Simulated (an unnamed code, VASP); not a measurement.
## SnS2: VASP beside the unnamed code

File POSCAR:

```
SnS2
1.0
    3.5143246143      0.0000000000      0.0000000000
   -1.7571623071      3.0434943931      0.0000000000
    0.0000000000      0.0000000000      5.7233096226
Sn S
1 2
Direct
    0.0000000000      0.0000000000      0.0000000000
    0.3333333333      0.6666666667      0.2622597457
    0.6666666667      0.3333333333      0.7377402543
```

Contents of INCAR.step1:

```
  PREC = Accurate
  ENCUT = 550
  ISMEAR = 0
  SIGMA = 0.01
  LREAL = False
  LASPH = True
  NELM = 200
  MAGMOM = 0 0 0 0 0 0 0 0 0
  LSORBIT = True
  GGA_COMPAT = False
  NBANDS = 39
  GGA = PE
  ALGO = Normal
  EDIFF = 1E-5
  LWAVE = True
  LCHARG = False
```

The input INCAR.step2:

```
  PREC = Accurate
  ENCUT = 550
  EDIFF = 1E-6
  ISMEAR = 0
  SIGMA = 0.01
  LREAL = False
  LASPH = True
  NELM = 200
  ALGO = Normal
  ISIF = 2
  LWAVE = False
  LCHARG = False
  MAGMOM = 0 0 0 0 0 0 0 0 0
  LORBIT = 11
  LSORBIT = True
  GGA_COMPAT = False
  LORBMOM = True
  METAGGA = R2SCAN
  LMIXTAU = True
  NBANDS = 39
  ISTART = 1
```

File KPOINTS:

```
regular mesh
0
Gamma
  12 12 4
```

Input for the unnamed code:

```yaml
crystal:
  lattice:
    - [3.5143246143, 0.0, 0.0]
    - [-1.7571623071, 3.0434943931, 0.0]
    - [0.0, 0.0, 5.7233096226]
  atoms:
    - { symbol: Sn, position: [0.0, 0.0, 0.0] }
    - { symbol: S, position: [0.3333333333, 0.6666666667, 0.2622597457] }
    - { symbol: S, position: [0.6666666667, 0.3333333333, 0.7377402543] }
kpoints:
  mp_grid: { grid: [12, 12, 4] }
  band_path:
    path:
      - [0.0, 0.0, 0.0]
      - [0.5, 0.0, 0.0]
      - [0.3333333333, 0.3333333333, 0.0]
      - [0.0, 0.0, 0.5]
      - [0.5, 0.0, 0.5]
      - [0.3333333333, 0.3333333333, 0.5]
      - [0.0, -0.5, 0.25]
      - [0.0, 0.138021, -0.158854]
      - [0.0, 0.450521, 0.341146]
    npoints: 1
hamiltonian:
  xc: r2scan
scf:
  occupations: { method: fixed }
  n_extra_bands: 8
magnetization:
  noncollinear: true
  spin_orbit: true
output:
  forces: true
  stress: true
  eigenvalues: true
  write_density: true
  write_potential: true
  elf: true
  volumetric_format: npy
```

Change from the starting cell: hydrostatic strain -4.0%.

Alike in both runs: task single point; functional r2SCAN; k mesh 12 × 12 × 4; non-collinear spin, spin-orbit coupling.

|  | VASP | unnamed code |
| --- | --- | --- |
| version | VASP 6.6.1 | unnamed code |
| potentials or method | VASP PAW PBE potentials, release 64 (Sn_d, S) | plane waves, PAW |
| plane-wave cutoff (eV) | 550 | 500 |
| occupations | gaussian, width 0.01 eV | fixed |
| valence electrons in the cell | 26 | 26 |

```tsv
	VASP	unnamed code	unnamed code less VASP
pressure (GPa)	8.5	8.5	+0.04
traceless stress, the component that is largest in VASP (GPa)	-3.99	-3.96	+0.025
rms of the force components (eV/Å)	0.022	0.022	-0.0002
```

VASP's potentials were made for PBE, not for r2SCAN. Atom by atom the forces differ by 0.000 eV/Å (rms over components).

How long it took:

|  | VASP | unnamed code |
| --- | --- | --- |
| wall time | not given | 5.7 s |
| run on | 1 core | 2 threads |
| processor | virtual AMD Turin | AMD EPYC 7R13 (Zen 3) |
| GPUs | none | 1 NVIDIA H100 GPU |
| launch command | `mpirun -np 1 vasp_ncl > vasp.out` | not recorded |

Each run was timed once on a shared host, so it is rough. A run may also have computed things that aren't shown. The unnamed code was a development build. These times show the scale of the cost.
